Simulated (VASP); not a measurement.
# Be4ZnTe (Cm) in VASP: notebook

Runs on Be4ZnTe. Level: PBE. Tasks: relaxation of cell and atoms.

All numbers are computed with VASP 6.6.1; they aren't measurements. Logs are shortened: lines on timing, memory, paths and dates and some standing lists are left out, and cuts for length are marked.

**1. The cell of the first run**

It takes space group Cm (No. 8, monoclinic). The conventional cell has a = 6.527 Å, b = 3.698 Å, c = 7.238 Å, α = 90.00°, β = 93.22°, γ = 90.00°. Within 2.8 Å of Be (site symmetry m) lie 7 Be at 2.12 to 2.43 Å and 3 Zn at 2.57 to 2.64 Å. Within 3.0 Å of Be (site symmetry m) lie 4 Be at 2.25 to 2.43 Å and 3 Te at 2.43 Å. Be (site symmetry m) has 7 Be at 2.12 to 2.34 Å and 3 Zn at 2.56 to 2.61 Å within 2.8 Å. Within 2.9 Å of Be (site symmetry m) lie 1 Zn at 2.15 Å and 8 Be at 2.25 to 2.34 Å and 1 Te at 2.63 Å. Zn (site symmetry m) has 7 Be at 2.15 to 2.64 Å and 1 Te at 2.64 Å within 2.9 Å. Te (site symmetry m) has 4 Be at 2.43 to 2.63 Å and 1 Zn at 2.64 Å within 3.2 Å.

**2. Relaxation of cell and atoms, PBE**

INCAR reads:

```
SYSTEM = Be4ZnTe
ALGO     = Normal         ! electronic algorithm
EDIFF    = 1E-7           ! SCF threshold, eV
EDIFFG   = -0.01          ! ionic threshold
ENCUT    = 600            ! plane-wave cutoff, eV
GGA      = PE             ! functional
GGA_COMPAT= .FALSE.      
IBRION   = 2              ! ionic algorithm
ISIF     = 3              ! what is computed and relaxed
ISMEAR   = 0              ! smearing method
LASPH    = .TRUE.         ! aspherical terms in the spheres
LCHARG   = .FALSE.        ! write CHGCAR
LREAL    = .FALSE.        ! projectors in reciprocal space
LWAVE    = .FALSE.        ! write WAVECAR
NELM     = 120            ! most SCF steps
NELMIN   = 4            
NSW      = 100            ! ionic steps
PREC     = Accurate       ! precision mode
SIGMA    = 0.1            ! smearing width, eV
```

KPOINTS reads:

```
k-points
0
G
  10 10 4
  0 0 0
```

POSCAR reads:

```
Be4ZnTe
1.0
    3.2635386928     -1.8487861748      0.0000000000
    3.2635386928      1.8487861748      0.0000000000
   -0.4060448982      0.0000000000      7.2265288192
Be Zn Te
4 1 1
Direct
    0.4021482832      0.4021482832      0.4524017856
    0.1892977016      0.1892977016      0.1665727819
    0.0773598061      0.0773598061      0.4552439591
    0.7311580627      0.7311580627      0.3532114047
    0.7535974039      0.7535974039      0.6513262272
    0.8491997598      0.8491997598      0.0112438414
```

Potentials or basis: VASP PAW PBE potentials, release 64 (Be, Zn, Te).

Started as:

```bash
$ cat potpaw_PBE.64/Be/POTCAR potpaw_PBE.64/Zn/POTCAR potpaw_PBE.64/Te/POTCAR > POTCAR
$ mpirun -np 1 vasp_std > vasp.out
```

OUTCAR:

```text
SYSTEM = Be4ZnTe
   EDIFF = 1E-7
   EDIFFG = -0.01
   ENCUT = 600
   GGA = PE
   IBRION = 2
   ISIF = 3
   ISMEAR = 0
   LASPH = .TRUE.
   LREAL = .FALSE.
   NELM = 120
   NELMIN = 4
   NSW = 100
   PREC = Accurate

 ion  position               nearest neighbor table
   1  0.402  0.402  0.452-   3 2.12   3 2.17   3 2.17   4 2.26   4 2.26   4 2.30   5 2.57   5 2.57
                             5 2.64
   2  0.189  0.189  0.167-   3 2.25   4 2.30   4 2.30   6 2.43   6 2.43   6 2.43
   3  0.077  0.077  0.455-   1 2.12   1 2.17   1 2.17   4 2.25   4 2.25   2 2.25   4 2.34   5 2.56
                             5 2.56   5 2.61
   4  0.731  0.731  0.353-   5 2.15   3 2.25   3 2.25   1 2.26   1 2.26   2 2.30   2 2.30   1 2.30
                             3 2.34   6 2.63
   5  0.754  0.754  0.651-   4 2.15   3 2.56   3 2.56   1 2.57   1 2.57   3 2.61   1 2.64   6 2.64

   6  0.849  0.849  0.011-   2 2.43   2 2.43   2 2.43   4 2.63   5 2.64

  LATTYP: Found a base centered monoclinic cell.
 ALAT       =     6.5270773856
 B/A-ratio  =     0.5664973971
 C/A-ratio  =     1.1089078384
 COS(beta)  =    -0.0560996101

  Lattice vectors:

 A1 = (   3.2635386928,  -1.8487861748,   0.0000000000)
 A2 = (   3.2635386928,   1.8487861748,   0.0000000000)
 A3 = (  -0.4060448982,   0.0000000000,   7.2265288192)

Analysis of symmetry for initial positions (statically):
=====================================================================
 Subroutine PRICEL returns:
 Original cell was already a primitive cell.

 Routine SETGRP: Setting up the symmetry group for a
 base centered monoclinic supercell.

 Subroutine GETGRP returns: Found  2 space group operations
 (whereof  2 operations were pure point group operations)
 out of a pool of  4 trial point group operations.

The static configuration has the point symmetry C_1h.

Analysis of symmetry for dynamics (positions and initial velocities):
=====================================================================
 Subroutine PRICEL returns:
 Original cell was already a primitive cell.

 Routine SETGRP: Setting up the symmetry group for a
 base centered monoclinic supercell.

 Subroutine GETGRP returns: Found  2 space group operations
 (whereof  2 operations were pure point group operations)
 out of a pool of  4 trial point group operations.

The dynamic configuration has the point symmetry C_1h.

 Subroutine INISYM returns: Found  2 space group operations
 (whereof  2 operations are pure point group operations),
 and found     1 'primitive' translations

----------------------------------------------------------------------------------------

                                     Primitive cell

  volume of cell :      87.2038

  direct lattice vectors                    reciprocal lattice vectors
     3.263538693 -1.848786175  0.000000000     0.153207928 -0.270447717  0.008608462
     3.263538693  1.848786175  0.000000000     0.153207928  0.270447717  0.008608462
    -0.406044898  0.000000000  7.226528819     0.000000000  0.000000000  0.138379023

  length of vectors
     3.750825925  3.750825925  7.237927275     0.310948134  0.310948134  0.138379023

  position of ions in fractional coordinates (direct lattice)
     0.402148283  0.402148283  0.452401786
     0.189297702  0.189297702  0.166572782
     0.077359806  0.077359806  0.455243959
     0.731158063  0.731158063  0.353211405
     0.753597404  0.753597404  0.651326227
     0.849199760  0.849199760  0.011243841

  ion indices of the primitive-cell ions
   primitive index   ion index
                 1           1
                 2           2
                 3           3
                 4           4
                 5           5
                 6           6

----------------------------------------------------------------------------------------

 KPOINTS: k-points

Automatic generation of k-mesh.
 Grid dimensions read from file:
 generate k-points for:   10   10    4

 Generating k-lattice:

  Cartesian coordinates                     Fractional coordinates (reciprocal lattice)
     0.015320793 -0.027044772  0.000860846     0.100000000  0.000000000 -0.000000000
     0.015320793  0.027044772  0.000860846     0.000000000  0.100000000 -0.000000000
     0.000000000  0.000000000  0.034594756     0.000000000  0.000000000  0.250000000

  Length of vectors
     0.031094813  0.031094813  0.034594756

  Shift w.r.t. Gamma in fractional coordinates (k-lattice)
     0.000000000  0.000000000  0.000000000

 Subroutine IBZKPT returns following result:
 ===========================================

 Found    117 irreducible k-points:

 Following reciprocal coordinates:
            Coordinates               Weight
  0.000000  0.000000  0.000000      1.000000
  0.100000  0.000000 -0.000000      4.000000
  0.200000  0.000000 -0.000000      4.000000
  0.300000 -0.000000  0.000000      4.000000
  0.400000  0.000000 -0.000000      4.000000
  0.500000  0.000000 -0.000000      2.000000
[... 16 lines left out ...]
  0.300000  0.300000  0.000000      2.000000
  0.400000  0.300000 -0.000000      4.000000
 [... further k-points ...]
   k-points           NKPTS =    117   k-points in BZ     NKDIM =    117   number of bands    NBANDS=     17
   number of dos      NEDOS =    301   number of ions     NIONS =      6
   total plane-waves  NPLWV =  54000
   dimension x,y,z NGX =    30 NGY =   30 NGZ =   60
   dimension x,y,z NGXF=    60 NGYF=   60 NGZF=  120
   ions per type =               4   1   1
   NGX,Y,Z   is equivalent  to a cutoff of  13.30, 13.30, 13.78 a.u.
   NGXF,Y,Z  is equivalent  to a cutoff of  26.59, 26.59, 27.56 a.u.
 SYSTEM =  Be4ZnTe
   PREC   = accura    normal or accurate (medium, high low for compatibility)
   ISTART =      0    job   : 0-new  1-cont  2-samecut
   ICHARG =      2    charge: 1-file 2-atom 10-const
   ISPIN  =      1    spin polarized calculation?
   LNONCOLLINEAR =      F non collinear calculations
   LSORBIT =      F    spin-orbit coupling
   LASPH  =      T    aspherical Exc in radial PAW
   ENCUT  =  600.0 eV  44.10 Ry    6.64 a.u.   7.49  7.49 14.46*2*pi/ulx,y,z
   NELM   =    120;   NELMIN=  4; NELMDL= -5     # of ELM steps
   EDIFF  = 0.1E-06   stopping-criterion for ELM
   LREAL  =      F    real-space projection
   EDIFFG = -.1E-01   stopping-criterion for IOM
   NSW    =    100    number of steps for IOM
   IBRION =      2    ionic relax: 0-MD 1-quasi-New 2-CG
   NFREE  =      1    steps in history (QN), initial steepest desc. (CG)
   ISIF   =      3    stress and relaxation
   ISYM   =      2    0-nonsym 1-usesym 2-fastsym
   POTIM  = 0.5000    time-step for ionic-motion
   TEBEG  =    0.0;   TEEND  =   0.0 temperature during run
   PSTRESS=    0.0 pullay stress
   NELECT =      26.0000    total number of electrons
   NUPDOWN=      -1.0000    fix difference up-down
   EMIN   =  10.00;   EMAX   =-10.00  energy-range for DOS
   EFERMI =   0.00;   METHOD = LEGACY
   ISMEAR =     0;   SIGMA  =   0.10  broadening in eV -4-tet -1-fermi 0-gaus
   EFERMI_NEDOS =   21; number of points for ismear=-14 and -15
   IALGO  =     38    algorithm
   IMIX   =      4    mixing-type and parameters
     AMIX     =   0.40;   BMIX     =  1.00
     AMIX_MAG =   1.60;   BMIX_MAG =  1.00
  volume/ion in A,a.u.               =      14.53        98.08
  Fermi-wavevector in a.u.,A,eV,Ry     =   1.093673  2.066743 16.274214  1.196121
  Thomas-Fermi vector in A             =   2.229963
   LORBIT       =      0    0 simple, 1 ext, 2 COOP (PROOUT), +10 PAW based schemes
   GGA     = PE    functional components
   LHFCALC =     F    Hartree Fock is set to
   AEXX    =    0.0000 exact exchange contribution
   IVDW    =     0    specifies the selected vdW correction
   LEPSILON=     F    determine dielectric tensor
   LRPA    =     F    only Hartree local field effects (RPA)
 conjugate gradient relaxation of ions
 non-spin polarized calculation
 Gauss-broadening in eV      SIGMA  =   0.10
  energy-cutoff  :      600.00
  volume of cell :       87.20
 maximum number of plane-waves:      2946
 NGX is ok and might be reduce to    30

--------------------------------------- Ionic step        1  -------------------------------------------

 number of electron      25.9999995 magnetization

 Free energy of the ion-electron system (eV)
  ---------------------------------------------------
  ext. energy  EPLUGINS =         0.00000000
  ---------------------------------------------------
  free energy    TOTEN  =       -18.52887222 eV

  energy without entropy =      -18.52431910  energy(sigma->0) =      -18.52659566

------------------------ aborting loop because EDIFF is reached ----------------------------------------

  FORCE on cell =-STRESS in cart. coord.  units (eV):
  Direction    XX          YY          ZZ          XY          YZ          ZX
  --------------------------------------------------------------------------------------
  -------------------------------------------------------------------------------------
  Total       -0.2276981      0.3338963      0.4984453      0.0000000      0.0000000     -0.0553203
  in kB       -4.1834528      6.1346115      9.1578363      0.0000000      0.0000000     -1.0163884
  external PRESSURE =       3.7029983 kB  Pullay stress =       0.0000000 kB
[... 101 lines left out ...]
  FREE ENERGIE OF THE ION-ELECTRON SYSTEM (eV)
  ---------------------------------------------------
  free  energy   TOTEN  =       -18.5310654277 eV

  energy  without entropy=      -18.5268240764  energy(sigma->0) =      -18.52894475

[... ionic steps 4 to 10 ...]

--------------------------------------- Ionic step       11  -------------------------------------------

 number of electron      26.0000001 magnetization

------------------------ aborting loop because EDIFF is reached ----------------------------------------
[... 75 lines left out ...]
--------------------------------------- Ionic step       13  -------------------------------------------

 number of electron      26.0000001 magnetization

 Free energy of the ion-electron system (eV)
  ---------------------------------------------------
  ext. energy  EPLUGINS =         0.00000000
  ---------------------------------------------------
  free energy    TOTEN  =       -18.53228160 eV

  energy without entropy =      -18.52810900  energy(sigma->0) =      -18.53019530

 E-fermi :   5.1313     XC(G=0):  -9.8119

 val. band max:        5.1311993787   @ k =   0.1000   0.0000   0.2500
 cond. band min:       5.1332413478   @ k =   0.1000   0.1000   0.5000
 fundamental gap:      0.0020419692
 Fermi energy:         5.1313461288

 k-point     1 :       0.0000    0.0000    0.0000
  band No.  band energies     occupation
      1      -8.0280      2.00000
      2      -3.5799      2.00000
      3      -2.5691      2.00000
      4      -2.3408      2.00000
      5      -2.3138      2.00000
      6      -2.2788      2.00000
[... 457 lines left out ...]
      4      -2.3957      2.00000
      5      -2.3265      2.00000
      6      -2.1899      2.00000
[... 9 lines left out ...]
     16       7.9155      0.00000
     17       8.5396      0.00000

 [... further k-points ...]

------------------------ aborting loop because EDIFF is reached ----------------------------------------

  FORCE on cell =-STRESS in cart. coord.  units (eV):
  Direction    XX          YY          ZZ          XY          YZ          ZX
  --------------------------------------------------------------------------------------
  -------------------------------------------------------------------------------------
  Total       -0.0283582     -0.0189781     -0.0322701      0.0000000      0.0000000      0.0036008
  in kB       -0.5176801     -0.3464452     -0.5890928      0.0000000      0.0000000      0.0657319
  external PRESSURE =      -0.4844061 kB  Pullay stress =       0.0000000 kB
[... 21 lines left out ...]
  FREE ENERGIE OF THE ION-ELECTRON SYSTEM (eV)
  ---------------------------------------------------
  free  energy   TOTEN  =       -18.5322816016 eV

  energy  without entropy=      -18.5281090049  energy(sigma->0) =      -18.53019530

 reached required accuracy - stopping structural energy minimisation
```

It took 36 min on 1 thread of Oxide Virtual Turin-like, shared host; peak memory 0.39 GiB.

Results:

```
Free energy                           : -18.5323 eV
Relaxed volume                        : 14.63 Å³/atom
Relaxed cell                          : a = 3.745 Å, b = 3.745 Å, c = 7.285 Å, α = 93.28°, β = 93.28°, γ = 59.41°
Space group after relaxing (to 0.1 Å) : Cm (No. 8)
Energy gained by relaxing             : 0.6 meV/atom
Ionic steps                           : 13
Pressure after relaxing               : 0.0 GPa
Largest force after relaxing          : 0.008 eV/Å
Band gap on the k mesh                : zero (bands 13 and 14 overlap by 2.03 eV)
```

Forces on the atoms (eV/Å):
```
Be   0.003  0.000 -0.006
Be  -0.007  0.000  0.000
Be  -0.004  0.000  0.006
Be   0.004  0.000  0.003
Zn   0.008  0.000 -0.002
Te  -0.004  0.000 -0.001
```

Step by step:
```
step  energy change (eV)  largest force (eV/Å)  pressure (GPa)  volume (Å³)
   1              0.0000                0.0547            0.37        87.20
   2             -0.0022                0.0532           -0.04        87.63
   3             -0.0022                0.0568           -0.07        87.68
   4             -0.0025                0.0405           -0.03        87.64
   5             -0.0027                0.0226            0.03        87.60
   6             -0.0027                0.0213            0.04        87.59
   7             -0.0029                0.0165            0.01        87.63
   8             -0.0030                0.0306           -0.05        87.70
   9             -0.0032                0.0189           -0.01        87.66
  10             -0.0032                0.0127            0.03        87.62
  11             -0.0033                0.0115            0.03        87.67
  12             -0.0033                0.0128            0.00        87.73
  13             -0.0034                0.0082           -0.05        87.77
```

Final structure:
```yaml
crystal:
  lattice:
    - [3.25285, -1.85595, -0.01694]
    - [3.25285, 1.85595, -0.01694]
    - [-0.44249, 0.00000, 7.27121]
  atoms:
    - { symbol: Be, position: [0.40295, 0.40295, 0.45324] }
    - { symbol: Be, position: [0.18845, 0.18845, 0.16622] }
    - { symbol: Be, position: [0.07859, 0.07859, 0.45465] }
    - { symbol: Be, position: [0.73083, 0.73083, 0.35335] }
    - { symbol: Zn, position: [0.75646, 0.75646, 0.65116] }
    - { symbol: Te, position: [0.84548, 0.84548, 0.01138] }
```

Caveat: spin-orbit coupling is left out, which moves the levels of the heavy elements.

[end of part 1 of 2]
